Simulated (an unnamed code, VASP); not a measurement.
**One calculation of Ca3Ge2, two programs**

```
CELL_PARAMETERS angstrom
4.48696 0.00000 0.00000
-2.24348 3.88582 0.00000
0.00000 0.00000 5.55563
ATOMIC_POSITIONS crystal
Ca 0.66667 0.33333 0.24229
Ca 0.66667 0.33333 0.75771
Ca 0.00000 0.00000 0.50000
Ge 0.00000 0.00000 0.00000
Ge 0.33333 0.66667 0.50000
```

Alike in both runs: task relaxation of cell and atoms; functional PBEsol; k mesh 6 × 6 × 4; occupations gaussian, width 0.1 eV; no spin polarisation.

|  | VASP | unnamed code |
| --- | --- | --- |
| version | VASP 6.6.1 | unnamed code |
| potentials or method | VASP PAW PBE potentials, release 64 (Ca_sv, Ge_d), cutoff 600 eV | scalar-relativistic, plane waves, PAW |
| valence electrons in the cell | 58 | 58 |

The unnamed code gave:

| Quantity | Value |
| --- | --- |
| gap on the k mesh at the Fermi level, each at its own relaxed structure (eV) | none |
| relaxed volume (Å³/atom) | 28.43 |
| relaxed cell length with the largest relative difference (Å) | 6.981 |

Q: What did VASP give for the same quantities?

A: gap on the k mesh at the Fermi level, each at its own relaxed structure (eV): none; relaxed volume (Å³/atom): 28.52; relaxed cell length with the largest relative difference (Å): 6.997.

VASP's potentials were made for PBE, not for PBEsol. A gap of «none» marks a metal or a gap that the smearing closes.

Noted on VASP's run: the volume moved by over 15 %.

Cost of the runs:

|  | VASP | unnamed code |
| --- | --- | --- |
| wall time | not given | 46 s |
| run on | 1 core | 1 thread |
| processor | Intel Xeon 6975P-C (Granite Rapids) | Intel Xeon 6975P-C (Granite Rapids) |
| launch command | `mpirun -np 1 vasp_std > vasp.out` | `dft run input.yaml --threads 1 --pin off --max-ram 2560MiB --backend cpu --events-out ev --progress --plain --runs-dir out` |

Each run was timed once on a shared host, so it is rough. The unnamed code's time covers its whole relaxation, of 11 steps. The unnamed code was a development build. These times show the scale of the cost.
